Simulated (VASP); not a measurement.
LaAlGe, 6 atoms in the cell. It takes space group I4_1md (No. 109, tetragonal). Conventional cell: a = 4.336 Å, b = 4.336 Å, c = 14.828 Å, α = 90.00°, β = 90.00°, γ = 90.00°. Within 4.4 Å of La (site symmetry 2mm) lie 6 Ge at 3.28 to 3.31 Å and 6 Al at 3.30 Å and 8 La at 4.29 to 4.34 Å. Al (site symmetry 2mm) has 3 Ge at 2.47 to 2.50 Å and 6 La at 3.30 Å within 3.3 Å. Within 3.4 Å of Ge (site symmetry 2mm) lie 3 Al at 2.47 to 2.50 Å and 6 La at 3.28 to 3.31 Å. 

```yaml
Program: VASP 6.6.1
Task: single point
Functional: PBEsol
Potentials_or_basis: VASP PAW PBE potentials, release 64 (La, Al, Ge_d)
Cutoff: 500 eV
k_mesh: 6 × 6 × 6
Occupations: gaussian, width 0.1 eV
Spin: no spin polarisation
Dipole_correction: no
Further_INCAR_settings: ALGO = Normal; EDIFF = 1e-06; NBANDS = 37
```

Potentials or basis: VASP PAW PBE potentials, release 64 (La, Al, Ge_d).

The run is started by

```console
$ cat potpaw_PBE.64/La/POTCAR potpaw_PBE.64/Al/POTCAR potpaw_PBE.64/Ge_d/POTCAR > POTCAR
$ mpirun -np 1 vasp_std > vasp.out
```

Hardware: 1 thread of Intel(R) Xeon(R) Processor (Emerald Rapids), on a shared host.

How long does it take, and how much memory?

Run time: 11 min on 1 thread of Intel(R) Xeon(R) Processor (Emerald Rapids), with other jobs on the host, peak memory 0.58 GiB. Counts: scf iterations 14, k points 30.
